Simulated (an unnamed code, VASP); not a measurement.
**Two plane-wave programs on Ti**

```
Ti
1.0
     2.86706    0.00000    0.00000
    -1.43353    2.48295    0.00000
     0.00000    0.00000    4.51980
Ti
2
Cartesian
  0.0000 1.6553 1.1299
  1.4335 0.8276 3.3898
```

Alike in both runs: functional LDA; k mesh 9 × 9 × 4; occupations gaussian, width 0.1 eV; no spin polarisation.

The unnamed code relaxed the structure, and its values are those at the end. VASP's run is a single point on that final structure, the one shown.

|  | VASP | unnamed code |
| --- | --- | --- |
| version | VASP 6.6.1 | unnamed code |
| potentials or method | VASP PAW LDA potentials, release 64 (Ti_sv), cutoff 520 eV | scalar-relativistic, plane waves, PAW |
| valence electrons in the cell | 24 | 24 |

```tsv
	VASP	unnamed code	unnamed code less VASP
gap on the k mesh at the Fermi level (eV)	none	none	-
pressure (GPa)	-0.1	0.1	+0.16
```

LDA's correlation is that of Perdew and Zunger in VASP and of Perdew and Wang (1992) in the unnamed code. A gap of «none» marks a metal or a gap that the smearing closes.

How long it took:

|  | unnamed code | VASP |
| --- | --- | --- |
| wall time | 4.8 s | not given |
| run on | 4 threads | 1 core |
| processor | Arm Neoverse V2 | AMD EPYC 9R45 (Zen 5) |
| launch command | `dft run input.yaml --threads 4 --pin off --max-ram 10240MiB --backend cpu --events-out ev --progress --plain --runs-dir out` | `mpirun -np 1 vasp_std > vasp.out` |

Each time is that of a single run on a shared host, so it is rough. The unnamed code's time covers its whole relaxation, of 5 steps. The unnamed code was a development build. These times show the scale of the cost.
